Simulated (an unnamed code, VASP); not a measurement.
# One calculation of TiO, two programs

POSCAR

```
TiO
1.0
    3.0309987015      0.0000000000      0.0000000000
   -1.5154993507      2.6249218743      0.0000000000
    0.0000000000      0.0000000000      3.2377000000
Ti O
1 1
Direct
    0.6666666667      0.3333333333      0.0000000000
   -0.0857168368     -0.1714336737      0.5000000000
```

INCAR.step1

```
SYSTEM = TiO
ALGO = Normal
EDIFF = 1E-5
ENCUT = 660
GGA = PE
GGA_COMPAT = .False.
ISMEAR = 0
LASPH = .True.
LCHARG = .False.
LREAL = .False.
LWAVE = .True.
NBANDS = 16
NELM = 120
PREC = Accurate
SIGMA = 0.03
```

INCAR.step2

```
SYSTEM = TiO
ALGO = Normal
EDIFF = 1E-6
ENCUT = 660
GGA_COMPAT = .False.
ISIF = 2
ISMEAR = 0
ISTART = 1
LASPH = .True.
LCHARG = .True.
LELF = .True.
LMIXTAU = .True.
LREAL = .False.
LVHAR = .True.
LWAVE = .False.
METAGGA = R2SCAN
NBANDS = 16
NELM = 120
PREC = Accurate
SIGMA = 0.03
```

Contents of KPOINTS:

```
k-points
0
Gamma
  12 12 10
  0 0 0
```

Input for the unnamed code:

```yaml
crystal:
  lattice:
    - [3.0309987015, 0.0, 0.0]
    - [-1.5154993507, 2.6249218743, 0.0]
    - [0.0, 0.0, 3.2377]
  atoms:
    - { symbol: Ti, position: [0.6666666667, 0.3333333333, 0.0] }
    - { symbol: O, position: [-0.0857168368, -0.1714336737, 0.5] }
basis:
  ecutwfc: 500
kpoints:
  mp_grid: { grid: [12, 12, 10] }
hamiltonian:
  xc: r2scan
scf:
  occupations: { method: gaussian, width: 0.03 }
output:
  forces: true
  stress: true
  eigenvalues: true
  write_density: true
  write_potential: true
  elf: true
  volumetric_format: npy
```

Alike in both runs: task single point; functional r2SCAN; k mesh 12 × 12 × 10; occupations gaussian, width 0.03 eV; no spin polarisation.

|  | VASP | unnamed code |
| --- | --- | --- |
| version | VASP 6.6.1 | unnamed code |
| potentials or method | VASP PAW PBE potentials, release 64 (Ti_sv, O), cutoff 660 eV | scalar-relativistic, plane waves, PAW |
| valence electrons in the cell | 18 | 18 |

```tsv
	VASP	unnamed code	unnamed code less VASP
gap on the k mesh at the Fermi level (eV)	none	none	-
rms of the force components (eV/Å)	0.394	0.356	-0.0378
```

VASP's potentials were made for PBE, not for r2SCAN. Atom by atom the forces differ by 0.038 eV/Å (rms over components). A gap of «none» marks a metal or a gap that the smearing closes.

Time and hardware:

|  | unnamed code | VASP |
| --- | --- | --- |
| wall time | 24 s | not given |
| run on | 1 thread | 1 core |
| processor | AMD EPYC (Zen 3) | Intel Xeon 8259CL |
| launch command | `dft run input.yaml --threads 1 --pin off --max-ram 2560MiB --backend cpu --events-out ev --progress --plain --runs-dir out` | `mpirun -np 1 vasp_std > vasp.out` |

Each run was timed once on a shared host, so it is rough. A run may also have computed things that aren't shown. The unnamed code was a development build. These times show the scale of the cost.
